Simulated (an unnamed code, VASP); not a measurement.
## Two plane-wave programs on Ru2Pt

Contents of INCAR:

```
SYSTEM = Ru2Pt
ALGO = Normal ; EDIFF = 1E-6
ENCUT = 500 ; GGA = PE
GGA_COMPAT = .False. ; ISIF = 2
ISMEAR = 0 ; LASPH = .True.
LCHARG = .True. ; LELF = .True.
LREAL = .False. ; LVHAR = .True.
LWAVE = .False. ; NBANDS = 47
NELM = 120 ; PREC = Accurate
SIGMA = 0.2
```

File KPOINTS:

```
k-points
0
Gamma
  8 6 4
  0 0 0
```

Contents of POSCAR:

```
Ru2Pt
1.0
    2.7271040655      0.0000000000      0.0000000000
    0.0000000000      4.7234827991      0.0000000000
    0.0000000000      0.0000000000      6.7269634084
Ru Pt
4 2
Direct
    1.0000000000      0.3333333333      0.3471691529
    0.5000000000      0.8333333333      0.3471691529
    0.5000000000      0.1666666667      0.6528308471
    1.0000000000      0.6666666667      0.6528308471
    1.0000000000      0.0000000000      0.0000000000
    0.5000000000      0.5000000000      0.0000000000
```

Input for the unnamed code:

```yaml
crystal:
  lattice:
    - [2.7271040655, 0.0, 0.0]
    - [0.0, 4.7234827991, 0.0]
    - [0.0, 0.0, 6.7269634084]
  atoms:
    - { symbol: Ru, position: [1.0, 0.3333333333, 0.3471691529] }
    - { symbol: Ru, position: [0.5, 0.8333333333, 0.3471691529] }
    - { symbol: Ru, position: [0.5, 0.1666666667, 0.6528308471] }
    - { symbol: Ru, position: [1.0, 0.6666666667, 0.6528308471] }
    - { symbol: Pt, position: [1.0, 0.0, 0.0] }
    - { symbol: Pt, position: [0.5, 0.5, 0.0] }
basis:
  ecutwfc: 420
kpoints:
  mp_grid: { grid: [8, 6, 4] }
hamiltonian:
  xc: pbe
scf:
  occupations: { method: gaussian, width: 0.2 }
  lower_state_search: "off"
output:
  forces: true
  stress: true
  eigenvalues: true
```

Alike in both runs: task single point; functional PBE; k mesh 8 × 6 × 4; occupations gaussian, width 0.2 eV; no spin polarisation.

|  | VASP | unnamed code |
| --- | --- | --- |
| version | VASP 6.6.1 | unnamed code |
| potentials or method | VASP PAW PBE potentials, release 64 (Ru_pv, Pt) | scalar-relativistic, plane waves, PAW |
| plane-wave cutoff (eV) | 500 | 420 |
| valence electrons in the cell | 76 | 100 |

```tsv
	VASP	unnamed code	unnamed code less VASP
gap on the k mesh at the Fermi level (eV)	none	none	-
pressure (GPa)	0.0	0.2	+0.20
traceless stress, the component that is largest in VASP (GPa)	0.41	0.35	-0.064
rms of the force components (eV/Å)	0.054	0.046	-0.0081
```

Atom by atom the forces differ by 0.008 eV/Å (rms over components). A gap of «none» marks a metal or a gap that the smearing closes. With one functional, cell and mesh, what is left measures potentials, basis and numerics. VASP's potentials hold 76 valence electrons a cell and the unnamed code's 100, so a difference there can come from the potentials and not from the codes.

Neither program's run includes spin-orbit coupling.

How long it took:

- unnamed code: 13 s of wall time on 1 thread of an Intel Xeon Platinum 8488C (Sapphire Rapids), started by `dft run input.yaml --threads 1 --pin off --max-ram 2560MiB --backend cpu --events-out ev --progress --plain --runs-dir out`.

Each time is that of a single run on a host shared with other jobs, which can slow it. A run may also have computed things that aren't shown. The unnamed code was a development build.
